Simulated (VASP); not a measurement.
# C (Fmmm) in VASP: a series of runs

C is run at these levels: PBE+D3(BJ); tasks: single point.

Program: VASP 6.6.1. These are calculated values, not measurements. Logs are shortened: lines on timing, memory, paths and dates and some standing lists are left out, and cuts for length are marked.

## (1) The cell of the first run

It takes space group Fmmm (No. 69, orthorhombic). The conventional cell has a = 2.600 Å, b = 4.300 Å, c = 7.165 Å, α = 90.00°, β = 90.00°, γ = 90.00°. Within 1.9 Å of C (site symmetry m2m) lie 3 C at 1.43 to 1.48 Å.

## (2) Single point, PBE+D3(BJ) (10.01 Å³/atom)

INCAR reads:

```
ALGO     = Normal         # electronic algorithm
EDIFF    = 1E-7           # SCF threshold, eV
ENCUT    = 520            # plane-wave cutoff, eV
GGA      = PE             # functional
ISIF     = 2              # what is computed and relaxed
ISMEAR   = 0              # smearing method
IVDW     = 12             # dispersion correction
LASPH    = T              # aspherical terms in the spheres
LCHARG   = F              # write CHGCAR
LREAL    = F              # projectors in reciprocal space
LWAVE    = F              # write WAVECAR
NBANDS   = 11             # bands
NELM     = 100            # most SCF steps
PREC     = Accurate       # precision mode
SIGMA    = 0.03           # smearing width, eV
```

KPOINTS reads:

```
k-points
0
Gamma
  18 18 18
```

POSCAR reads:

```
C
1.0
    0.0000000000      2.1500041797      3.5826290295
    1.2998094681      0.0000000000      3.5826290295
    1.2998094681      2.1500041797      0.0000000000
C
2
Direct
    0.1666966007      0.8333033993      0.1666966007
    0.8333033993      0.1666966007      0.8333033993
```

Potentials or basis: VASP PAW PBE potentials, release 64 (C).

The run is started by

```console
> cat potpaw_PBE.64/C/POTCAR > POTCAR
> mpirun -np 1 vasp_std > vasp.out
```

OUTCAR:

```text
EDIFF = 1E-7
   ENCUT = 520
   GGA = PE
   ISIF = 2
   ISMEAR = 0
   IVDW = 12
   LASPH = T
   LREAL = F
   NELM = 100
   PREC = Accurate
 IVDW          = 12

 ion  position               nearest neighbor table
   1  0.167  0.833  0.167-   2 1.43   2 1.48   2 1.48
   2  0.833  0.167  0.833-   1 1.43   1 1.48   1 1.48

  LATTYP: Found a face centered orthorhombic cell.
 ALAT       =     2.5996189362
 B/A-ratio  =     1.6540917977
 C/A-ratio  =     2.7562724518

  Lattice vectors:

 A1 = (   0.0000000000,   2.1500041797,   3.5826290295)
 A2 = (   1.2998094681,   0.0000000000,   3.5826290295)
 A3 = (   1.2998094681,   2.1500041797,   0.0000000000)

Analysis of symmetry for initial positions (statically):
=====================================================================
 Subroutine PRICEL returns:
 Original cell was already a primitive cell.

 Routine SETGRP: Setting up the symmetry group for a
 face centered orthorhombic supercell.

 Subroutine GETGRP returns: Found  8 space group operations
 (whereof  8 operations were pure point group operations)
 out of a pool of  8 trial point group operations.

The static configuration has the point symmetry D_2h.

Analysis of symmetry for dynamics (positions and initial velocities):
=====================================================================
 Subroutine PRICEL returns:
 Original cell was already a primitive cell.

 Routine SETGRP: Setting up the symmetry group for a
 face centered orthorhombic supercell.

 Subroutine GETGRP returns: Found  8 space group operations
 (whereof  8 operations were pure point group operations)
 out of a pool of  8 trial point group operations.

The dynamic configuration has the point symmetry D_2h.

 Subroutine INISYM returns: Found  8 space group operations
 (whereof  8 operations are pure point group operations),
 and found     1 'primitive' translations

----------------------------------------------------------------------------------------

                                     Primitive cell

  volume of cell :      20.0240

  direct lattice vectors                    reciprocal lattice vectors
     0.000000000  2.150004180  3.582629030    -0.384671763  0.232557687  0.139562315
     1.299809468  0.000000000  3.582629030     0.384671763 -0.232557687  0.139562315
     1.299809468  2.150004180  0.000000000     0.384671763  0.232557687 -0.139562315

  length of vectors
     4.178247089  3.811133088  2.512373903     0.470673011  0.470673011  0.470673011

  position of ions in fractional coordinates (direct lattice)
     0.166696601  0.833303399  0.166696601
     0.833303399  0.166696601  0.833303399

  ion indices of the primitive-cell ions
   primitive index   ion index
                 1           1
                 2           2

----------------------------------------------------------------------------------------

 KPOINTS: k-points

Automatic generation of k-mesh.
 Grid dimensions read from file:
 generate k-points for:   18   18   18

 Generating k-lattice:

  Cartesian coordinates                     Fractional coordinates (reciprocal lattice)
    -0.021370654  0.012919872  0.007753462     0.055555556  0.000000000  0.000000000
     0.021370654 -0.012919872  0.007753462     0.000000000  0.055555556  0.000000000
     0.021370654  0.012919872 -0.007753462     0.000000000  0.000000000  0.055555556

  Length of vectors
     0.026148501  0.026148501  0.026148501

  Shift w.r.t. Gamma in fractional coordinates (k-lattice)
     0.000000000  0.000000000  0.000000000

 Subroutine IBZKPT returns following result:
 ===========================================

 Found    865 irreducible k-points:

 Following reciprocal coordinates:
            Coordinates               Weight
  0.000000  0.000000  0.000000      1.000000
  0.055556  0.000000  0.000000      8.000000
  0.111111  0.000000  0.000000      8.000000
  0.166667  0.000000  0.000000      8.000000
  0.222222  0.000000  0.000000      8.000000
  0.277778  0.000000  0.000000      8.000000
[... 16 lines left out ...]
 -0.277778  0.055556 -0.000000      8.000000
 -0.222222  0.055556 -0.000000      8.000000
 [... further k-points ...]
   k-points           NKPTS =    865   k-points in BZ     NKDIM =    865   number of bands    NBANDS=     11
   number of dos      NEDOS =    301   number of ions     NIONS =      2
   total plane-waves  NPLWV =  17920
   dimension x,y,z NGX =    32 NGY =   28 NGZ =   20
   dimension x,y,z NGXF=    64 NGYF=   56 NGZF=   40
   ions per type =               2
   NGX,Y,Z   is equivalent  to a cutoff of  12.73, 12.21, 13.23 a.u.
   NGXF,Y,Z  is equivalent  to a cutoff of  25.46, 24.43, 26.47 a.u.
 SYSTEM =  unknown system
   PREC   = accura    normal or accurate (medium, high low for compatibility)
   ISTART =      0    job   : 0-new  1-cont  2-samecut
   ICHARG =      2    charge: 1-file 2-atom 10-const
   ISPIN  =      1    spin polarized calculation?
   LNONCOLLINEAR =      F non collinear calculations
   LSORBIT =      F    spin-orbit coupling
   LASPH  =      T    aspherical Exc in radial PAW
   ENCUT  =  520.0 eV  38.22 Ry    6.18 a.u.   7.77  7.09  4.67*2*pi/ulx,y,z
   NELM   =    100;   NELMIN=  2; NELMDL= -5     # of ELM steps
   EDIFF  = 0.1E-06   stopping-criterion for ELM
   LREAL  =      F    real-space projection
   EDIFFG = 0.1E-05   stopping-criterion for IOM
   NSW    =      0    number of steps for IOM
   IBRION =     -1    ionic relax: 0-MD 1-quasi-New 2-CG
   NFREE  =      0    steps in history (QN), initial steepest desc. (CG)
   ISIF   =      2    stress and relaxation
   ISYM   =      2    0-nonsym 1-usesym 2-fastsym
   POTIM  = 0.5000    time-step for ionic-motion
   TEBEG  =    0.0;   TEEND  =   0.0 temperature during run
   PSTRESS=    0.0 pullay stress
   NELECT =       8.0000    total number of electrons
   NUPDOWN=      -1.0000    fix difference up-down
   EMIN   =  10.00;   EMAX   =-10.00  energy-range for DOS
   EFERMI =   0.00;   METHOD = LEGACY
   ISMEAR =     0;   SIGMA  =   0.03  broadening in eV -4-tet -1-fermi 0-gaus
   EFERMI_NEDOS =   21; number of points for ismear=-14 and -15
   IALGO  =     38    algorithm
   IMIX   =      4    mixing-type and parameters
     AMIX     =   0.40;   BMIX     =  1.00
     AMIX_MAG =   1.60;   BMIX_MAG =  1.00
  volume/ion in A,a.u.               =      10.01        67.56
  Fermi-wavevector in a.u.,A,eV,Ry     =   1.205742  2.278523 19.780352  1.453815
  Thomas-Fermi vector in A             =   2.341430
   LORBIT       =      0    0 simple, 1 ext, 2 COOP (PROOUT), +10 PAW based schemes
   GGA     = PE    functional components
   LHFCALC =     F    Hartree Fock is set to
   AEXX    =    0.0000 exact exchange contribution
   IVDW    =    12    specifies the selected vdW correction
   LEPSILON=     F    determine dielectric tensor
   LRPA    =     F    only Hartree local field effects (RPA)
 non-spin polarized calculation
 Gauss-broadening in eV      SIGMA  =   0.03
  energy-cutoff  :      520.00
  volume of cell :       20.02
 maximum number of plane-waves:       550
   NGX = 15   NGY = 15   NGZ =  9

 number of electron       8.0000000 magnetization

 Free energy of the ion-electron system (eV)
  ---------------------------------------------------
  ext. energy  EPLUGINS =         0.00000000
  ---------------------------------------------------
  free energy    TOTEN  =       -18.28222161 eV

  energy without entropy =      -18.28219042  energy(sigma->0) =      -18.28220601

 E-fermi :   3.4950     XC(G=0):  -9.6986

 val. band max:        3.4787302286   @ k =  -0.0556   0.2778   0.3333
 cond. band min:       3.5051116761   @ k =  -0.0556   0.2778   0.3333
 fundamental gap:      0.0263814475
 Fermi energy:         3.4950247374

 k-point     1 :       0.0000    0.0000    0.0000
  band No.  band energies     occupation
      1     -15.2862      2.00000
      2      -2.6503      2.00000
      3       0.5244      2.00000
      4       0.6179      2.00000
      5       7.7563      0.00000
      6      10.9433      0.00000
      7      11.5391      0.00000
      8      13.9222      0.00000
      9      14.5586      0.00000
     10      25.1907      0.00000
     11      26.5534      0.00000

 k-point     2 :       0.0556    0.0000    0.0000
  band No.  band energies     occupation
      1     -15.2169      2.00000
      2      -2.5873      2.00000
      3       0.2431      2.00000
      4       0.4678      2.00000
      5       7.8699      0.00000
      6      11.0849      0.00000
      7      11.7821      0.00000
      8      13.6856      0.00000
      9      14.6586      0.00000
     10      25.3912      0.00000
     11      26.1519      0.00000

 k-point     3 :       0.1111    0.0000    0.0000
  band No.  band energies     occupation
      1     -15.0096      2.00000
      2      -2.3982      2.00000
      3      -0.5704      2.00000
      4       0.1172      2.00000
      5       8.2098      0.00000
      6      11.3432      0.00000
      7      12.4843      0.00000
      8      13.0136      0.00000
      9      15.0381      0.00000
     10      24.9550      0.00000
     11      25.9828      0.00000

 k-point     4 :       0.1667    0.0000    0.0000
  band No.  band energies     occupation
      1     -14.6656      2.00000
      2      -2.0834      2.00000
      3      -1.7224      2.00000
      4      -0.3544      2.00000
      5       8.7700      0.00000
      6      11.4559      0.00000
      7      11.9930      0.00000
      8      13.5700      0.00000
      9      15.8037      0.00000
     10      23.5360      0.00000
     11      26.7384      0.00000

 k-point     5 :       0.2222    0.0000    0.0000
  band No.  band energies     occupation
      1     -14.1878      2.00000
      2      -3.0493      2.00000
      3      -1.6438      2.00000
      4      -0.8614      2.00000
      5       9.5246      0.00000
      6      10.7569      0.00000
      7      11.3833      0.00000
      8      14.9102      0.00000
      9      16.8934      0.00000
     10      22.2179      0.00000
     11      26.9174      0.00000
[... 211 lines left out ...]
 k-point    21 :      -0.3889    0.0556   -0.0000
  band No.  band energies     occupation
      1     -11.1509      2.00000
      2      -8.3217      2.00000
      3      -2.2336      2.00000
      4       1.0498      2.00000
      5       5.6138      0.00000
      6      10.7012      0.00000
      7      13.8675      0.00000
      8      17.6124      0.00000
      9      20.5696      0.00000
     10      21.4655      0.00000
     11      24.6065      0.00000

 k-point    22 :      -0.3333    0.0556   -0.0000
  band No.  band energies     occupation
      1     -12.0378      2.00000
      2      -7.1363      2.00000
      3      -2.0457      2.00000
      4       0.4520      2.00000
      5       6.5993      0.00000
      6      10.7987      0.00000
      7      12.5014      0.00000
      8      18.4535      0.00000
      9      19.6126      0.00000
     10      20.8271      0.00000
     11      24.9672      0.00000

 k-point    23 :      -0.2778    0.0556   -0.0000
  band No.  band energies     occupation
      1     -12.8715      2.00000
      2      -5.8149      2.00000
      3      -1.7421      2.00000
      4      -0.2527      2.00000
      5       7.8889      0.00000
      6      10.8718      0.00000
      7      11.3358      0.00000
      8      17.8396      0.00000
      9      19.3019      0.00000
     10      20.1898      0.00000
     11      25.5140      0.00000

 k-point    24 :      -0.2222    0.0556   -0.0000
  band No.  band energies     occupation
      1     -13.5983      2.00000
      2      -4.4329      2.00000
      3      -1.3386      2.00000
      4      -0.9230      2.00000
      5       9.2803      0.00000
      6      10.1062      0.00000
      7      11.2216      0.00000
      8      16.3933      0.00000
      9      18.1809      0.00000
     10      20.9751      0.00000
     11      26.1816      0.00000

 [... further k-points ...]

------------------------ aborting loop because EDIFF is reached ----------------------------------------

 Edisp (eV)   -0.28098

 E8    (eV) :    -0.0790

  FORCE on cell =-STRESS in cart. coord.  units (eV):
  Direction    XX          YY          ZZ          XY          YZ          ZX
  --------------------------------------------------------------------------------------
  -------------------------------------------------------------------------------------
  Total      -5.86972    -1.75175    -0.13339     0.00000     0.00000     0.00000
  in kB    -469.65339  -140.16261   -10.67285     0.00000     0.00000     0.00000
  external pressure =     -206.83 kB  Pullay stress =        0.00 kB

 VOLUME and BASIS-vectors are now :
 -----------------------------------------------------------------------------
  energy-cutoff  :      520.00
  volume of cell :       20.02
      direct lattice vectors                 reciprocal lattice vectors
     0.000000000  2.150004180  3.582629030    -0.384671763  0.232557687  0.139562315
     1.299809468  0.000000000  3.582629030     0.384671763 -0.232557687  0.139562315
     1.299809468  2.150004180  0.000000000     0.384671763  0.232557687 -0.139562315

 POSITION                                       TOTAL-FORCE (eV/Angst)
 -----------------------------------------------------------------------------------
      1.29981      0.71680      3.58263         0.000000      0.232660      0.000000
      1.29981      3.58321      3.58263         0.000000     -0.232660      0.000000
 -----------------------------------------------------------------------------------
    total drift:                                0.000000     -0.000000     -0.000000

  FREE ENERGIE OF THE ION-ELECTRON SYSTEM (eV)
  ---------------------------------------------------
  free  energy   TOTEN  =       -18.5632007587 eV

  energy  without entropy=      -18.5631695732  energy(sigma->0) =      -18.56318517
```

Wall time 2.7 min (1 thread of Oxide Virtual Turin-like, shared host); peak memory 0.24 GiB.

Results:

- Free energy: -18.5632 eV
- Pressure: -20.7 GPa
- Largest force: 0.233 eV/Å
- Dispersion energy per atom: -0.140 eV

Forces on the atoms (eV/Å):
```
C    0.000  0.233  0.000
C    0.000 -0.233  0.000
```

Stress tensor (GPa, compression positive):
```
-46.97   0.00   0.00
  0.00 -14.02   0.00
  0.00   0.00  -1.07
```

Caveat: the stress differs along the axes, from -47 to -1 GPa.

(Continued in part 2 of 2.)
